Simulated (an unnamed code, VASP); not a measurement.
Two plane-wave programs on RbOs

Contents of INCAR:

```
PREC = Accurate ; ENCUT = 600
EDIFF = 1E-6 ; ISMEAR = 0
SIGMA = 0.1 ; LREAL = F
LASPH = T ; NELM = 80
ALGO = Normal ; ISIF = 3
LWAVE = F ; LCHARG = F
GGA = PE ; IBRION = 2
NSW = 90 ; EDIFFG = -0.04
```

File KPOINTS:

```
regular mesh
0
Gamma
  4 6 4
```

Contents of POSCAR:

```
RbOs
1.0
    5.4450969735      0.0000000000      0.0000000000
    0.0000000000      3.6033729971      0.0000000000
    0.0000000000      0.0000000000      5.5594897670
Rb Os
2 2
Direct
    0.7500000000      0.0000000000      0.6870000000
    0.2500000000      0.0000000000      0.3130000000
    0.7500000000      0.5000000000      0.1880000000
    0.2500000000      0.5000000000      0.8120000000
```

Input for the unnamed code:

```yaml
crystal:
  lattice:
    - [5.4450969735, 0.0, 0.0]
    - [0.0, 3.6033729971, 0.0]
    - [0.0, 0.0, 5.559489767]
  atoms:
    - { symbol: Rb, position: [0.75, 0.0, 0.687] }
    - { symbol: Rb, position: [0.25, 0.0, 0.313] }
    - { symbol: Os, position: [0.75, 0.5, 0.188] }
    - { symbol: Os, position: [0.25, 0.5, 0.812] }
basis:
  ecutwfc: 420
kpoints:
  mp_grid: { grid: [4, 6, 4] }
hamiltonian:
  xc: pbe
scf:
  occupations: { method: gaussian, width: 0.1 }
  lower_state_search: "off"
output:
  forces: true
  stress: true
  eigenvalues: true
relax:
  adjacent_minimum: "off"
  f_tol: 0.04
  max_steps: 70
  cell: { stress_tol: 0.4 }
```

Alike in both runs: task relaxation of cell and atoms; functional PBE; k mesh 4 × 6 × 4; occupations gaussian, width 0.1 eV; no spin polarisation.

|  | VASP | unnamed code |
| --- | --- | --- |
| version | VASP 6.6.1 | unnamed code |
| potentials or method | VASP PAW PBE potentials, release 64 (Rb_sv, Os), cutoff 600 eV | scalar-relativistic, plane waves, PAW |
| valence electrons in the cell | 34 | 50 |

The unnamed code gave:

| Item | Value |
| --- | --- |
| gap on the k mesh at the Fermi level, each at its own relaxed structure (eV) | none |
| relaxed volume (Å³/atom) | 33.70 |
| relaxed length of the cell vector where the two differ most in proportion (Å) | 10.721 |

Problem. Which values does VASP return?

Solution. gap on the k mesh at the Fermi level, each at its own relaxed structure (eV): none; relaxed volume (Å³/atom): 31.68; relaxed length of the cell vector where the two differ most in proportion (Å): 10.017.

A gap of «none» marks a metal or a gap that the smearing closes. One of these differences is far larger than is usual between the two programs; its cause wasn't traced. VASP's potentials hold 34 valence electrons a cell and the unnamed code's 50, so a difference there can come from the potentials and not from the codes.

Spin-orbit coupling is off throughout. Noted on VASP's run: the volume moved by over 15 %.

Run times:

- unnamed code: 226 s of wall time on 1 thread of an Arm Neoverse V1, started by `dft run input.yaml --threads 1 --pin off --max-ram 2560MiB --backend cpu --events-out ev --progress --plain --runs-dir out`.

Each run was timed once on a host shared with other jobs, which can slow it. The unnamed code's time covers its whole relaxation, of 32 steps. The unnamed code was a development build. These times show the scale of the cost.
